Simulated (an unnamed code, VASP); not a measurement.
One calculation of Ag, two programs

```
CELL_PARAMETERS angstrom
0.00000 2.05628 2.05628
2.05628 0.00000 2.05628
2.05628 2.05628 0.00000
ATOMIC_POSITIONS crystal
Ag 0.00000 0.00000 0.00000
```

Alike in both runs: task single point; functional PBEsol-based global hybrid with a share of 0.25 of exact exchange; k mesh 6 × 6 × 6; occupations fermi-dirac, width 0.05 eV; no spin polarisation.

|  | VASP | unnamed code |
| --- | --- | --- |
| version | VASP 6.6.1 | unnamed code |
| potentials or method | VASP PAW PBE potentials, release 64 (Ag) | unnamed-code PAW |
| plane-wave cutoff (eV) | 520 | 420 |
| valence electrons in the cell | 11 | 19 |

|  | VASP | unnamed code | unnamed code less VASP |
| --- | --- | --- | --- |
| gap on the k mesh at the Fermi level (eV) | none | none | - |
| pressure (GPa) | -2.6 | -2.5 | +0.18 |

VASP's potentials were made for PBE, not for PBEsol-based global hybrid. A gap of «none» marks a metal or a gap that the smearing closes. The functional is the same, so the differences come from potentials, cutoffs and numerics. VASP's potentials hold 11 valence electrons a cell and the unnamed code's 19, so a difference there can come from the potentials and not from the codes.

The k mesh is coarse, so the values compare programs but aren't converged.

Cost of the runs:

|  | VASP | unnamed code |
| --- | --- | --- |
| wall time | not given | 6 s |
| run on | 1 core | 2 threads |
| processor | Intel Xeon Platinum 8488C (Sapphire Rapids) | Arm Neoverse V1 |
| launch command | `mpirun -np 1 vasp_std > vasp.out` | `dft run input.yaml --threads 2 --pin off --max-ram 5632MiB --backend cpu --events-out ev --progress --plain --runs-dir out` |

Each run was timed once on a shared host, so it is rough. A run may also have computed things that aren't shown. The unnamed code was a development build.
